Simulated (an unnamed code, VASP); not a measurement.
# HfZrTe2Se2 in VASP and in the unnamed code

```
CELL_PARAMETERS angstrom
3.81008 0.00000 0.00000
-1.90504 3.29962 0.00000
0.00000 0.00000 24.39673
ATOMIC_POSITIONS crystal
Zr 0.00000 0.00000 0.24978
Se 0.33333 0.66667 0.31511
Se 0.66667 0.33333 0.18445
Hf 0.50000 0.33333 0.54360
Te 0.83333 0.00000 0.61962
Te 0.83333 0.00000 0.46759
```

Alike in both runs: task single point; functional PBE; dispersion D3(BJ); k mesh 9 × 9 × 1; occupations gaussian, width 0.05 eV; no spin polarisation.

```csv
,VASP,unnamed code
version,VASP 6.6.1,unnamed code
potentials or method,"VASP PAW PBE potentials, release 64 (Zr_sv, Se, Hf_pv, Te), cutoff 400 eV","scalar-relativistic, plane waves, PAW"
valence electrons in the cell,46,102
```

The unnamed code gave:

* gap on the k mesh at the Fermi level (eV): 0.10
* least direct gap on the mesh (eV): 0.52
* rms of the force components (eV/Å): 0.104

Question: What did VASP give for the same quantities?

Answer: gap on the k mesh at the Fermi level (eV): 0.11; least direct gap on the mesh (eV): 0.52; rms of the force components (eV/Å): 0.096.

Atom by atom the forces differ by 0.008 eV/Å (rms over components). VASP's potentials hold 46 valence electrons a cell and the unnamed code's 102, so a difference there can come from the potentials and not from the codes.

Neither program's run includes spin-orbit coupling.

How long it took:

|  | VASP | unnamed code |
| --- | --- | --- |
| wall time | not given | 51 s |
| run on | 1 core | 1 thread |
| processor | virtual AMD Turin | Intel Xeon 6975P-C (Granite Rapids) |
| launch command | `mpirun -np 1 vasp_std > vasp.out` | `dft run input.yaml --threads 1 --pin off --max-ram 3072MiB --backend cpu --events-out ev --progress --plain --runs-dir out` |

Each run was timed once on a host shared with other jobs, which can slow it. A run may also have computed things that aren't shown. The unnamed code was a development build. These times show the scale of the cost.
